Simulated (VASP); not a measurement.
# CsI (Pm-3m) in VASP: single point with PBE

Aim: the single point of CsI with PBE.

All numbers are computed with VASP 6.6.1; they aren't measurements. Logs are shortened: lines on timing, memory, paths and dates and some standing lists are left out, and cuts for length are marked.

### 1 The cell of the first run

Symmetry: Pm-3m, No. 221, cubic system. The conventional cell has a = 4.547 Å, b = 4.547 Å, c = 4.547 Å, α = 90.00°, β = 90.00°, γ = 90.00°. Cs (site symmetry m-3m) has 8 I at 3.94 Å and 6 Cs at 4.55 Å within 5.2 Å. I (site symmetry m-3m) has 8 Cs at 3.94 Å and 6 I at 4.55 Å within 5.2 Å.

### 2 Single point, PBE (Cl replaced by I, lengths x 1.064, strained)

The input, INCAR:

```
SYSTEM = CsI
ALGO     = Normal         ! electronic algorithm
EDIFF    = 1E-6           ! SCF threshold, eV
ENCUT    = 500            ! plane-wave cutoff, eV
GGA      = PE             ! functional
GGA_COMPAT= .False.      
ISIF     = 2              ! what is computed and relaxed
ISMEAR   = 0              ! smearing method
LASPH    = .True.         ! aspherical terms in the spheres
LCHARG   = .False.        ! write CHGCAR
LREAL    = .False.        ! projectors in reciprocal space
LWAVE    = .False.        ! write WAVECAR
NBANDS   = 15             ! bands
NELM     = 120            ! most SCF steps
PREC     = Accurate       ! precision mode
SIGMA    = 0.02           ! smearing width, eV
```

The input, KPOINTS:

```
k-points
0
Gamma
  6 6 6
  0 0 0
```

The input, POSCAR:

```
CsI
1.0
    4.5474651141      0.0000000000      0.0000000000
    0.0000000000      4.5474651141      0.0000000000
    0.0000000000      0.0000000000      4.5474651141
Cs I
1 1
Direct
    0.0000000000      0.0000000000      0.0000000000
    0.5000000000      0.5000000000      0.5000000000
```

Potentials or basis: VASP PAW PBE potentials, release 64 (Cs_sv, I).

Command:

```console
$ cat potpaw_PBE.64/Cs_sv/POTCAR potpaw_PBE.64/I/POTCAR > POTCAR
$ mpirun -np 1 vasp_std > vasp.out
```

OUTCAR:

```text
SYSTEM = CsI
   EDIFF = 1E-6
   ENCUT = 500
   GGA = PE
   ISIF = 2
   ISMEAR = 0
   LASPH = .True.
   LREAL = .False.
   NELM = 120
   PREC = Accurate

 ion  position               nearest neighbor table
   1  0.000  0.000  0.000-
   2  0.500  0.500  0.500-

  LATTYP: Found a simple cubic cell.
 ALAT       =     4.5474651141

  Lattice vectors:

 A1 = (   4.5474651141,   0.0000000000,   0.0000000000)
 A2 = (   0.0000000000,   4.5474651141,   0.0000000000)
 A3 = (   0.0000000000,   0.0000000000,   4.5474651141)

Analysis of symmetry for initial positions (statically):
=====================================================================
 Subroutine PRICEL returns:
 Original cell was already a primitive cell.

 Routine SETGRP: Setting up the symmetry group for a
 simple cubic supercell.

 Subroutine GETGRP returns: Found 48 space group operations
[... 9 lines left out ...]

 Routine SETGRP: Setting up the symmetry group for a
 simple cubic supercell.

 Subroutine GETGRP returns: Found 48 space group operations
[... 11 lines left out ...]
                                     Primitive cell

  volume of cell :      94.0390

  direct lattice vectors                    reciprocal lattice vectors
     4.547465114  0.000000000  0.000000000     0.219902732  0.000000000  0.000000000
     0.000000000  4.547465114  0.000000000     0.000000000  0.219902732  0.000000000
     0.000000000  0.000000000  4.547465114     0.000000000  0.000000000  0.219902732

  length of vectors
     4.547465114  4.547465114  4.547465114     0.219902732  0.219902732  0.219902732

  position of ions in fractional coordinates (direct lattice)
     0.000000000  0.000000000  0.000000000
     0.500000000  0.500000000  0.500000000

  ion indices of the primitive-cell ions
   primitive index   ion index
                 1           1
                 2           2

----------------------------------------------------------------------------------------

 KPOINTS: k-points

Automatic generation of k-mesh.
 Grid dimensions read from file:
 generate k-points for:    6    6    6

 Generating k-lattice:

  Cartesian coordinates                     Fractional coordinates (reciprocal lattice)
     0.036650455  0.000000000  0.000000000     0.166666667  0.000000000  0.000000000
     0.000000000  0.036650455  0.000000000     0.000000000  0.166666667  0.000000000
     0.000000000  0.000000000  0.036650455     0.000000000  0.000000000  0.166666667

  Length of vectors
     0.036650455  0.036650455  0.036650455

  Shift w.r.t. Gamma in fractional coordinates (k-lattice)
     0.000000000  0.000000000  0.000000000

 Subroutine IBZKPT returns following result:
 ===========================================

 Found     20 irreducible k-points:

 Following reciprocal coordinates:
            Coordinates               Weight
  0.000000  0.000000  0.000000      1.000000
  0.166667  0.000000  0.000000      6.000000
  0.333333  0.000000  0.000000      6.000000
  0.500000  0.000000  0.000000      3.000000
  0.166667  0.166667  0.000000     12.000000
  0.333333  0.166667  0.000000     24.000000
[... 12 lines left out ...]
  0.500000  0.500000  0.333333      6.000000
  0.500000  0.500000  0.500000      1.000000
   k-points           NKPTS =     20   k-points in BZ     NKDIM =     20   number of bands    NBANDS=     15
   number of dos      NEDOS =    301   number of ions     NIONS =      2
   total plane-waves  NPLWV =  46656
   dimension x,y,z NGX =    36 NGY =   36 NGZ =   36
   dimension x,y,z NGXF=    72 NGYF=   72 NGZF=   72
   ions per type =               1   1
   NGX,Y,Z   is equivalent  to a cutoff of  13.16, 13.16, 13.16 a.u.
   NGXF,Y,Z  is equivalent  to a cutoff of  26.32, 26.32, 26.32 a.u.
 SYSTEM =  CsI
   PREC   = accura    normal or accurate (medium, high low for compatibility)
   ISTART =      0    job   : 0-new  1-cont  2-samecut
   ICHARG =      2    charge: 1-file 2-atom 10-const
   ISPIN  =      1    spin polarized calculation?
   LNONCOLLINEAR =      F non collinear calculations
   LSORBIT =      F    spin-orbit coupling
   LASPH  =      T    aspherical Exc in radial PAW
   ENCUT  =  500.0 eV  36.75 Ry    6.06 a.u.   8.29  8.29  8.29*2*pi/ulx,y,z
   NELM   =    120;   NELMIN=  2; NELMDL= -5     # of ELM steps
   EDIFF  = 0.1E-05   stopping-criterion for ELM
   LREAL  =      F    real-space projection
   EDIFFG = 0.1E-04   stopping-criterion for IOM
   NSW    =      0    number of steps for IOM
   IBRION =     -1    ionic relax: 0-MD 1-quasi-New 2-CG
   NFREE  =      0    steps in history (QN), initial steepest desc. (CG)
   ISIF   =      2    stress and relaxation
   ISYM   =      2    0-nonsym 1-usesym 2-fastsym
   POTIM  = 0.5000    time-step for ionic-motion
   TEBEG  =    0.0;   TEEND  =   0.0 temperature during run
   PSTRESS=    0.0 pullay stress
   NELECT =      16.0000    total number of electrons
   NUPDOWN=      -1.0000    fix difference up-down
   EMIN   =  10.00;   EMAX   =-10.00  energy-range for DOS
   EFERMI =   0.00;   METHOD = LEGACY
   ISMEAR =     0;   SIGMA  =   0.02  broadening in eV -4-tet -1-fermi 0-gaus
   EFERMI_NEDOS =   21; number of points for ismear=-14 and -15
   IALGO  =     38    algorithm
   IMIX   =      4    mixing-type and parameters
     AMIX     =   0.40;   BMIX     =  1.00
     AMIX_MAG =   1.60;   BMIX_MAG =  1.00
  volume/ion in A,a.u.               =      47.02       317.30
  Fermi-wavevector in a.u.,A,eV,Ry     =   0.907149  1.714264 11.196505  0.822920
  Thomas-Fermi vector in A             =   2.030922
   LORBIT       =      0    0 simple, 1 ext, 2 COOP (PROOUT), +10 PAW based schemes
   GGA     = PE    functional components
   LHFCALC =     F    Hartree Fock is set to
   AEXX    =    0.0000 exact exchange contribution
   IVDW    =     0    specifies the selected vdW correction
   LEPSILON=     F    determine dielectric tensor
   LRPA    =     F    only Hartree local field effects (RPA)
 non-spin polarized calculation
 Gauss-broadening in eV      SIGMA  =   0.02
  energy-cutoff  :      500.00
  volume of cell :       94.04
 maximum number of plane-waves:      2417
 NGX is ok and might be reduce to    36
   NGX = 17   NGY = 17   NGZ = 17

 number of electron      16.0000002 magnetization

 Free energy of the ion-electron system (eV)
  ---------------------------------------------------
  ext. energy  EPLUGINS =         0.00000000
  ---------------------------------------------------
  free energy    TOTEN  =        -5.42063814 eV

  energy without entropy =       -5.42063814  energy(sigma->0) =       -5.42063814

 E-fermi :   1.0378     XC(G=0):  -7.8229

 val. band max:        0.8892630644   @ k =   0.5000   0.5000   0.0000
 cond. band min:       4.8073031333   @ k =   0.0000   0.0000   0.0000
 fundamental gap:      3.9180400689
 Fermi energy:         1.0378408352

 k-point     1 :       0.0000    0.0000    0.0000
  band No.  band energies     occupation
      1     -19.4858      2.00000
      2      -9.7882      2.00000
      3      -6.1847      2.00000
      4      -6.1847      2.00000
      5      -6.1847      2.00000
      6       0.8026      2.00000
      7       0.8026      2.00000
      8       0.8026      2.00000
      9       4.8073      0.00000
     10       5.0504      0.00000
     11       5.0504      0.00000
     12       8.6774      0.00000
     13       8.6774      0.00000
     14       8.6774      0.00000
     15      11.1198      0.00000

 k-point     2 :       0.1667    0.0000    0.0000
  band No.  band energies     occupation
      1     -19.4793      2.00000
      2      -9.7912      2.00000
      3      -6.2251      2.00000
      4      -6.1682      2.00000
      5      -6.1682      2.00000
      6       0.3209      2.00000
      7       0.7628      2.00000
      8       0.7628      2.00000
      9       5.2186      0.00000
     10       5.3747      0.00000
     11       5.6902      0.00000
     12       8.5989      0.00000
     13       8.5989      0.00000
     14       8.8042      0.00000
     15       9.9196      0.00000

 k-point     3 :       0.3333    0.0000    0.0000
  band No.  band energies     occupation
      1     -19.4662      2.00000
      2      -9.7998      2.00000
      3      -6.2927      2.00000
      4      -6.1347      2.00000
      5      -6.1347      2.00000
      6      -0.4033      2.00000
      7       0.6807      2.00000
      8       0.6807      2.00000
      9       5.6820      0.00000
     10       6.5575      0.00000
     11       7.0204      0.00000
     12       8.4499      0.00000
     13       8.6383      0.00000
     14       8.6383      0.00000
     15       9.1204      0.00000

 k-point     4 :       0.5000    0.0000    0.0000
  band No.  band energies     occupation
      1     -19.4596      2.00000
      2      -9.8055      2.00000
      3      -6.3200      2.00000
      4      -6.1177      2.00000
      5      -6.1177      2.00000
      6      -0.7025      2.00000
      7       0.6384      2.00000
      8       0.6384      2.00000
      9       6.0828      0.00000
     10       7.4307      0.00000
     11       7.6773      0.00000
     12       7.6979      0.00000
     13       8.8334      0.00000
     14       8.8334      0.00000
     15       9.3338      0.00000
[... 235 lines left out ...]
 k-point    18 :       0.5000    0.3333    0.3333
  band No.  band energies     occupation
      1     -19.4252      2.00000
      2      -9.5664      2.00000
      3      -6.4797      2.00000
      4      -6.4004      2.00000
      5      -6.3665      2.00000
      6      -0.2856      2.00000
      7      -0.2229      2.00000
      8       0.0300      2.00000
      9       6.6982      0.00000
     10       7.1024      0.00000
     11       7.3809      0.00000
     12       8.5410      0.00000
     13       9.0069      0.00000
     14       9.0315      0.00000
     15      10.7647      0.00000

 k-point    19 :       0.5000    0.5000    0.3333
  band No.  band energies     occupation
      1     -19.4196      2.00000
      2      -9.5321      2.00000
      3      -6.4754      2.00000
      4      -6.4754      2.00000
      5      -6.3572      2.00000
      6      -0.3366      2.00000
      7      -0.3366      2.00000
      8      -0.1804      2.00000
      9       7.0075      0.00000
     10       7.5992      0.00000
     11       7.5992      0.00000
     12       8.0412      0.00000
     13       9.5126      0.00000
     14       9.5126      0.00000
     15      10.7437      0.00000

 k-point    20 :       0.5000    0.5000    0.5000
  band No.  band energies     occupation
      1     -19.4139      2.00000
      2      -9.5039      2.00000
      3      -6.4447      2.00000
      4      -6.4447      2.00000
      5      -6.4447      2.00000
      6      -0.4512      2.00000
      7      -0.4512      2.00000
      8      -0.4512      2.00000
      9       8.1049      0.00000
     10       8.1049      0.00000
     11       8.1049      0.00000
     12       8.8087      0.00000
     13       8.8087      0.00000
     14       8.8087      0.00000
     15      10.7471      0.00000

------------------------ aborting loop because EDIFF is reached ----------------------------------------

  FORCE on cell =-STRESS in cart. coord.  units (eV):
  Direction    XX          YY          ZZ          XY          YZ          ZX
  --------------------------------------------------------------------------------------
  -------------------------------------------------------------------------------------
  Total        0.5722524      0.5722524      0.5722524     -0.0000000     -0.0000000      0.0000000
  in kB        9.7496728      9.7496728      9.7496728     -0.0000000     -0.0000000      0.0000000
  external PRESSURE =       9.7496728 kB  Pullay stress =       0.0000000 kB

 VOLUME and BASIS-vectors are now :
 -----------------------------------------------------------------------------
  energy-cutoff  :      500.00
  volume of cell :       94.04
      direct lattice vectors                 reciprocal lattice vectors
     4.547465114  0.000000000  0.000000000     0.219902732  0.000000000  0.000000000
     0.000000000  4.547465114  0.000000000     0.000000000  0.219902732  0.000000000
     0.000000000  0.000000000  4.547465114     0.000000000  0.000000000  0.219902732

 POSITION                                       TOTAL-FORCE (eV/Angst)
 -----------------------------------------------------------------------------------
      0.00000      0.00000      0.00000         0.000000      0.000000      0.000000
      2.27373      2.27373      2.27373         0.000000      0.000000      0.000000
 -----------------------------------------------------------------------------------
    total drift:                               -0.000000      0.000000      0.000000

  FREE ENERGIE OF THE ION-ELECTRON SYSTEM (eV)
  ---------------------------------------------------
  free  energy   TOTEN  =        -5.4206381380 eV

  energy  without entropy=       -5.4206381380  energy(sigma->0) =       -5.42063814
```

It used 21 s of CPU time on 1 thread of Intel Xeon 6975P-C, with other jobs on the host.

What came out:

```yaml
Free_energy: -5.4206 eV
Pressure: 1.0 GPa
Band_gap_on_the_k_mesh: 3.92 eV, indirect (least direct gap 4.00 eV)
```

Caveat: the cell differs from its parent crystal (Cl replaced by I, lengths x 1.064, strained); spin-orbit coupling is left out, which moves the levels of the heavy elements. A k mesh can miss the band edges.
